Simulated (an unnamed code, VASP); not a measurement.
# Two plane-wave programs on TaS2

File INCAR:

```
SYSTEM = TaS2
ALGO = Normal ; DIPOL = 0.5 0.5 0.377
EDIFF = 1E-6 ; ENCUT = 400
GGA = PS ; GGA_COMPAT = .False.
IDIPOL = 3 ; ISIF = 2
ISMEAR = 0 ; LASPH = .True.
LCHARG = .True. ; LDIPOL = .True.
LELF = .True. ; LREAL = .False.
LVACPOTAV = .True. ; LVHAR = .True.
LWAVE = .False. ; NBANDS = 18
NELM = 120 ; NELMDL = -8
PREC = Accurate ; SIGMA = 0.04
```

KPOINTS

```
k-points
0
Gamma
  12 12 1
  0 0 0
```

POSCAR

```
TaS2
1.0
    3.2500403369      0.0000000000      0.0000000000
   -1.6250201684      2.8146174951      0.0000000000
    0.0000000000      0.0000000000     24.9200000000
S Ta
2 1
Direct
    0.6666666667      0.3333333333      0.3134040734
    0.6666666667      0.3333333333      0.4397025387
    0.3333333333      0.6666666667      0.3767439478
```

Input for the unnamed code:

```yaml
crystal:
  lattice:
    - [3.2500403369, 0.0, 0.0]
    - [-1.6250201684, 2.8146174951, 0.0]
    - [0.0, 0.0, 24.92]
  atoms:
    - { symbol: S, position: [0.6666666667, 0.3333333333, 0.3134040734] }
    - { symbol: Ta, position: [0.3333333333, 0.6666666667, 0.3767439478] }
    - { symbol: S, position: [0.6666666667, 0.3333333333, 0.4397025387] }
basis:
  ecutwfc: 420
kpoints:
  mp_grid: { grid: [12, 12, 1] }
hamiltonian:
  xc: pbesol
  pseudopotentials: { kind: paw, paw: { folder: soft_1 } }
scf:
  occupations: { method: gaussian, width: 0.04 }
  n_extra_bands: 7
  max_iter: 160
output:
  forces: true
  eigenvalues: true
  write_density: true
  write_potential: true
  elf: true
  volumetric_format: npy
efield:
  axis: 3
  dipole_correction: true
```

Alike in both runs: task single point; functional PBEsol; k mesh 12 × 12 × 1; occupations gaussian, width 0.04 eV; no spin polarisation.

|  | VASP | unnamed code |
| --- | --- | --- |
| version | VASP 6.6.1 | unnamed code |
| potentials or method | VASP PAW PBE potentials, release 64 (S, Ta_pv), cutoff 400 eV | scalar-relativistic, plane waves, PAW |
| valence electrons in the cell | 23 | 25 |

```tsv
	VASP	unnamed code	unnamed code less VASP
gap on the k mesh at the Fermi level (eV)	none	none	-
rms of the force components (eV/Å)	0.049	0.050	+0.0008
```

VASP's potentials were made for PBE, not for PBEsol, and the unnamed code warns of the same on its side. A gap of «none» marks a metal or a gap that the smearing closes. The functional is the same, so the differences come from potentials, cutoffs and numerics. VASP's potentials hold 23 valence electrons a cell and the unnamed code's 25, so a difference there can come from the potentials and not from the codes. The unnamed code's warnings: xc potential rough in thin density.

Neither program's run includes spin-orbit coupling.

Run times:

|  | unnamed code | VASP |
| --- | --- | --- |
| wall time | 5.3 s | not given |
| run on | 2 threads | 1 core |
| processor | Intel Xeon Platinum 8488C (Sapphire Rapids) | Intel Xeon 8259CL |
| launch command | `dft run input.yaml --threads 2 --pin off --max-ram 5120MiB --backend cpu --events-out ev --progress --plain --runs-dir out` | `mpirun -np 1 vasp_std > vasp.out` |

Each time is that of a single run on a host shared with other jobs, which can slow it. A time includes anything else that the run computed. The unnamed code was a development build. These times show the scale of the cost.
